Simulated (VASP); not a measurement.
# Ti2SnTe2 (C222) in VASP: single point with PBE

Aim: the single point of Ti2SnTe2 with PBE.

Everything below comes from runs of VASP 6.6.1. Logs are shortened: lines on timing, memory, paths and dates and some standing lists are left out, and cuts for length are marked.

## (1) The cell of the first run

The structure is orthorhombic, space group C222 (No. 21). The conventional cell has a = 6.822 Å, b = 6.894 Å, c = 6.242 Å, α = 90.00°, β = 90.00°, γ = 90.00°. Within 3.7 Å of Ti (site symmetry 2) lie 4 Te at 2.84 Å and 2 Sn at 2.92 Å. Within 3.9 Å of Sn (site symmetry 222) lie 4 Ti at 2.92 Å and 2 Te at 3.12 Å. Within 3.7 Å of Te (site symmetry 222) lie 4 Ti at 2.84 Å and 2 Sn at 3.12 Å and 4 Te at 3.41 to 3.45 Å. Within 3.7 Å of Te (site symmetry 222) lie 4 Ti at 2.84 Å and 4 Te at 3.41 to 3.45 Å.

The cell was generated, and may not be a known phase.

## (2) Single point, PBE

INCAR reads:

```
PREC = Accurate
ENCUT = 500
EDIFF = 1E-6
ISMEAR = 0
SIGMA = 0.2
LREAL = False
LASPH = True
NELM = 120
ALGO = Normal
ISIF = 2
LWAVE = False
LCHARG = False
GGA = PE
NBANDS = 33
GGA_COMPAT = False
```

KPOINTS reads:

```
regular mesh
0
Gamma
  4 4 2
```

POSCAR reads:

```
Ti2SnTe2
1.0
    3.4472290313     -3.4112467555      0.0000000000
    3.4472290313      3.4112467555      0.0000000000
    0.0000000000      0.0000000000      6.2423380791
Ti Sn Te
2 1 2
Direct
    0.0000000000      0.5000000000      0.2618276073
    0.5000000000      0.0000000000      0.7381723927
    0.0000000000      0.0000000000      0.0000000000
    0.0000000000      0.0000000000      0.5000000000
    0.5000000000      0.5000000000      0.5000000000
```

Potentials or basis: VASP PAW PBE potentials, release 64 (Ti_sv, Sn_d, Te).

Started as:

```console
$ cat potpaw_PBE.64/Ti_sv/POTCAR potpaw_PBE.64/Sn_d/POTCAR potpaw_PBE.64/Te/POTCAR > POTCAR
$ mpirun -np 1 vasp_std > vasp.out
```

OUTCAR:

```text
PREC = Accurate
   ENCUT = 500
   EDIFF = 1E-6
   ISMEAR = 0
   LREAL = False
   LASPH = True
   NELM = 120
   ISIF = 2
   GGA = PE

 ion  position               nearest neighbor table
   1  0.000  0.500  0.262-   4 2.84   5 2.84   4 2.84   5 2.84   3 2.92   3 2.92
   2  0.500  0.000  0.738-   4 2.84   5 2.84   5 2.84   4 2.84   3 2.92   3 2.92
   3  0.000  0.000  0.000-   1 2.92   2 2.92   1 2.92   2 2.92   4 3.12   4 3.12
   4  0.000  0.000  0.500-   1 2.84   2 2.84   1 2.84   2 2.84   3 3.12   3 3.12   5 3.41   5 3.41
                             5 3.45   5 3.45
   5  0.500  0.500  0.500-   1 2.84   2 2.84   2 2.84   1 2.84   4 3.41   4 3.41   4 3.45   4 3.45

  LATTYP: Found a base centered orthorhombic cell.
 ALAT       =     6.8224935110
 B/A-ratio  =     1.0105481305
 C/A-ratio  =     0.9149643117

  Lattice vectors:

 A1 = (  -3.4472290313,  -3.4112467555,   0.0000000000)
 A2 = (   3.4472290313,  -3.4112467555,   0.0000000000)
 A3 = (   0.0000000000,   0.0000000000,   6.2423380791)

Analysis of symmetry for initial positions (statically):
=====================================================================
 Subroutine PRICEL returns:
 Original cell was already a primitive cell.

 Routine SETGRP: Setting up the symmetry group for a
 base centered orthorhombic supercell.

 Subroutine GETGRP returns: Found  4 space group operations
 (whereof  4 operations were pure point group operations)
 out of a pool of  8 trial point group operations.

The static configuration has the point symmetry D_2 .

Analysis of symmetry for dynamics (positions and initial velocities):
=====================================================================
 Subroutine PRICEL returns:
 Original cell was already a primitive cell.

 Routine SETGRP: Setting up the symmetry group for a
 base centered orthorhombic supercell.

 Subroutine GETGRP returns: Found  4 space group operations
 (whereof  4 operations were pure point group operations)
 out of a pool of  8 trial point group operations.

The dynamic configuration has the point symmetry D_2 .

 Subroutine INISYM returns: Found  4 space group operations
 (whereof  4 operations are pure point group operations),
 and found     1 'primitive' translations

----------------------------------------------------------------------------------------

                                     Primitive cell

  volume of cell :     146.8117

  direct lattice vectors                    reciprocal lattice vectors
     3.447229031 -3.411246756  0.000000000     0.145044033 -0.146573976  0.000000000
     3.447229031  3.411246756  0.000000000     0.145044033  0.146573976  0.000000000
     0.000000000  0.000000000  6.242338079     0.000000000  0.000000000  0.160196386

  length of vectors
     4.849741480  4.849741480  6.242338079     0.206207909  0.206207909  0.160196386

  position of ions in fractional coordinates (direct lattice)
     1.000000000  0.500000000  0.261827607
     0.500000000  1.000000000  0.738172393
     0.000000000  0.000000000  0.000000000
     0.000000000  0.000000000  0.500000000
     0.500000000  0.500000000  0.500000000

  ion indices of the primitive-cell ions
   primitive index   ion index
                 1           1
                 2           2
                 3           3
                 4           4
                 5           5

----------------------------------------------------------------------------------------

 KPOINTS: regular mesh

Automatic generation of k-mesh.
 Grid dimensions read from file:
 generate k-points for:    4    4    2

 Generating k-lattice:

  Cartesian coordinates                     Fractional coordinates (reciprocal lattice)
     0.036261008 -0.036643494  0.000000000     0.250000000 -0.000000000  0.000000000
     0.036261008  0.036643494  0.000000000    -0.000000000  0.250000000  0.000000000
     0.000000000  0.000000000  0.080098193     0.000000000  0.000000000  0.500000000

  Length of vectors
     0.051551977  0.051551977  0.080098193

  Shift w.r.t. Gamma in fractional coordinates (k-lattice)
     0.000000000  0.000000000  0.000000000

 Subroutine IBZKPT returns following result:
 ===========================================

 Found     14 irreducible k-points:

 Following reciprocal coordinates:
            Coordinates               Weight
  0.000000  0.000000  0.000000      1.000000
  0.250000  0.000000  0.000000      4.000000
  0.500000  0.000000  0.000000      2.000000
  0.250000  0.250000  0.000000      2.000000
  0.500000  0.250000  0.000000      4.000000
 -0.250000  0.250000  0.000000      2.000000
  0.500000  0.500000  0.000000      1.000000
  0.000000  0.000000  0.500000      1.000000
  0.250000  0.000000  0.500000      4.000000
  0.500000  0.000000  0.500000      2.000000
  0.250000  0.250000  0.500000      2.000000
  0.500000  0.250000  0.500000      4.000000
 -0.250000  0.250000  0.500000      2.000000
  0.500000  0.500000  0.500000      1.000000
   k-points           NKPTS =     14   k-points in BZ     NKDIM =     14   number of bands    NBANDS=     33
   number of dos      NEDOS =    301   number of ions     NIONS =      5
   total plane-waves  NPLWV =  62208
   dimension x,y,z NGX =    36 NGY =   36 NGZ =   48
   dimension x,y,z NGXF=    72 NGYF=   72 NGZF=   96
   ions per type =               2   1   2
   NGX,Y,Z   is equivalent  to a cutoff of  12.34, 12.34, 12.78 a.u.
   NGXF,Y,Z  is equivalent  to a cutoff of  24.68, 24.68, 25.57 a.u.
 SYSTEM =  unknown system
   PREC   = accura    normal or accurate (medium, high low for compatibility)
   ISTART =      0    job   : 0-new  1-cont  2-samecut
   ICHARG =      2    charge: 1-file 2-atom 10-const
   ISPIN  =      1    spin polarized calculation?
   LNONCOLLINEAR =      F non collinear calculations
   LSORBIT =      F    spin-orbit coupling
   LASPH  =      T    aspherical Exc in radial PAW
   ENCUT  =  500.0 eV  36.75 Ry    6.06 a.u.   8.84  8.84 11.38*2*pi/ulx,y,z
   NELM   =    120;   NELMIN=  2; NELMDL= -5     # of ELM steps
   EDIFF  = 0.1E-05   stopping-criterion for ELM
   LREAL  =      F    real-space projection
   EDIFFG = 0.1E-04   stopping-criterion for IOM
   NSW    =      0    number of steps for IOM
   IBRION =     -1    ionic relax: 0-MD 1-quasi-New 2-CG
   NFREE  =      0    steps in history (QN), initial steepest desc. (CG)
   ISIF   =      2    stress and relaxation
   ISYM   =      2    0-nonsym 1-usesym 2-fastsym
   POTIM  = 0.5000    time-step for ionic-motion
   TEBEG  =    0.0;   TEEND  =   0.0 temperature during run
   PSTRESS=    0.0 pullay stress
   NELECT =      50.0000    total number of electrons
   NUPDOWN=      -1.0000    fix difference up-down
   EMIN   =  10.00;   EMAX   =-10.00  energy-range for DOS
   EFERMI =   0.00;   METHOD = LEGACY
   ISMEAR =     0;   SIGMA  =   0.20  broadening in eV -4-tet -1-fermi 0-gaus
   EFERMI_NEDOS =   21; number of points for ismear=-14 and -15
   IALGO  =     38    algorithm
   IMIX   =      4    mixing-type and parameters
     AMIX     =   0.40;   BMIX     =  1.00
     AMIX_MAG =   1.60;   BMIX_MAG =  1.00
  volume/ion in A,a.u.               =      29.36       198.15
  Fermi-wavevector in a.u.,A,eV,Ry     =   1.143259  2.160446 17.783376  1.307041
  Thomas-Fermi vector in A             =   2.279955
   LORBIT       =      0    0 simple, 1 ext, 2 COOP (PROOUT), +10 PAW based schemes
   GGA     = PE    functional components
   LHFCALC =     F    Hartree Fock is set to
   AEXX    =    0.0000 exact exchange contribution
   IVDW    =     0    specifies the selected vdW correction
   LEPSILON=     F    determine dielectric tensor
   LRPA    =     F    only Hartree local field effects (RPA)
 non-spin polarized calculation
 Gauss-broadening in eV      SIGMA  =   0.20
  energy-cutoff  :      500.00
  volume of cell :      146.81
 maximum number of plane-waves:      3742
   NGX = 17   NGY = 17   NGZ = 23

 number of electron      50.0000017 magnetization

 Free energy of the ion-electron system (eV)
  ---------------------------------------------------
  ext. energy  EPLUGINS =         0.00000000
  ---------------------------------------------------
  free energy    TOTEN  =       -25.59146683 eV

  energy without entropy =      -25.44667877  energy(sigma->0) =      -25.51907280

 E-fermi :   5.9627     XC(G=0):  -9.2726

 val. band max:        5.9614410138   @ k =   0.5000   0.5000   0.0000
 cond. band min:       6.0457339795   @ k =   0.2500   0.0000   0.0000
 fundamental gap:      0.0842929657
 Fermi energy:         5.9627388740

 k-point     1 :       0.0000    0.0000    0.0000
  band No.  band energies     occupation
      1     -51.7276      2.00000
      2     -51.7273      2.00000
      3     -28.0939      2.00000
      4     -28.0937      2.00000
      5     -27.9859      2.00000
      6     -27.9803      2.00000
[... 25 lines left out ...]
     32       8.4327      0.00000
     33       9.0481      0.00000

 k-point     2 :       0.2500    0.0000    0.0000
  band No.  band energies     occupation
      1     -51.7276      2.00000
      2     -51.7273      2.00000
      3     -28.0949      2.00000
      4     -28.0937      2.00000
      5     -27.9850      2.00000
      6     -27.9810      2.00000
[... 25 lines left out ...]
     32       7.8075      0.00000
     33       7.9462      0.00000

 k-point     3 :       0.5000    0.0000    0.0000
  band No.  band energies     occupation
      1     -51.7274      2.00000
      2     -51.7274      2.00000
      3     -28.0959      2.00000
      4     -28.0937      2.00000
      5     -27.9829      2.00000
      6     -27.9827      2.00000
[... 25 lines left out ...]
     32       7.5033      0.00000
     33       7.5183      0.00000

 k-point     4 :       0.2500    0.2500    0.0000
  band No.  band energies     occupation
      1     -51.7275      2.00000
      2     -51.7273      2.00000
      3     -28.0960      2.00000
      4     -28.0936      2.00000
      5     -27.9843      2.00000
      6     -27.9814      2.00000
[... 313 lines left out ...]
     32       7.4102      0.00000
     33       8.1722      0.00000

 k-point    13 :      -0.2500    0.2500    0.5000
  band No.  band energies     occupation
      1     -51.7275      2.00000
      2     -51.7273      2.00000
      3     -28.0957      2.00000
      4     -28.0939      2.00000
      5     -27.9838      2.00000
      6     -27.9819      2.00000
[... 25 lines left out ...]
     32       7.5280      0.00000
     33       8.2404      0.00000

 k-point    14 :       0.5000    0.5000    0.5000
  band No.  band energies     occupation
      1     -51.7274      2.00000
      2     -51.7274      2.00000
      3     -28.0976      2.00000
      4     -28.0940      2.00000
      5     -27.9826      2.00000
      6     -27.9825      2.00000
[... 25 lines left out ...]
     32       7.9642      0.00000
     33       8.5455      0.00000

------------------------ aborting loop because EDIFF is reached ----------------------------------------

  FORCE on cell =-STRESS in cart. coord.  units (eV):
  Direction    XX          YY          ZZ          XY          YZ          ZX
  --------------------------------------------------------------------------------------
  -------------------------------------------------------------------------------------
  Total        0.3096907      0.6076667      0.1295649      0.0000000      0.0000000      0.0000000
  in kB        3.3797006      6.6315562      1.4139604      0.0000000      0.0000000      0.0000000
  external PRESSURE =       3.8084057 kB  Pullay stress =       0.0000000 kB

 VOLUME and BASIS-vectors are now :
 -----------------------------------------------------------------------------
  energy-cutoff  :      500.00
  volume of cell :      146.81
      direct lattice vectors                 reciprocal lattice vectors
     3.447229031 -3.411246756  0.000000000     0.145044033 -0.146573976  0.000000000
     3.447229031  3.411246756  0.000000000     0.145044033  0.146573976  0.000000000
     0.000000000  0.000000000  6.242338079     0.000000000  0.000000000  0.160196386

 POSITION                                       TOTAL-FORCE (eV/Angst)
 -----------------------------------------------------------------------------------
      1.72361      1.70562      1.63442         0.000000      0.000000     -0.072815
      1.72361     -1.70562      4.60792         0.000000      0.000000      0.072815
      0.00000      0.00000      0.00000         0.000000      0.000000      0.000000
      0.00000      0.00000      3.12117         0.000000      0.000000      0.000000
      3.44723      0.00000      3.12117         0.000000     -0.000000      0.000000
 -----------------------------------------------------------------------------------
    total drift:                                0.000000      0.000000      0.000000

  FREE ENERGIE OF THE ION-ELECTRON SYSTEM (eV)
  ---------------------------------------------------
  free  energy   TOTEN  =       -25.5914668322 eV

  energy  without entropy=      -25.4466787691  energy(sigma->0) =      -25.51907280
```

It took 79 s on 1 thread of Intel Xeon 8481C, shared host; peak memory 0.27 GiB.

What came out:

| Item | Value |
| --- | --- |
| Free energy | -25.5915 eV |
| Pressure | 0.4 GPa |
| Largest force | 0.073 eV/Å |
| Band gap on the k mesh | zero (bands 25 and 26 overlap by 0.26 eV) |

Forces on the atoms (eV/Å):
```
Ti   0.000  0.000 -0.073
Ti   0.000  0.000  0.073
Sn   0.000  0.000  0.000
Te   0.000  0.000  0.000
Te   0.000  0.000  0.000
```

Caveat: the k points lie up to 0.50 Å⁻¹ apart; spin-orbit coupling is left out, which moves the levels of the heavy elements.

The gap in the log of VASP goes by the Fermi energy; the results here count the filled bands.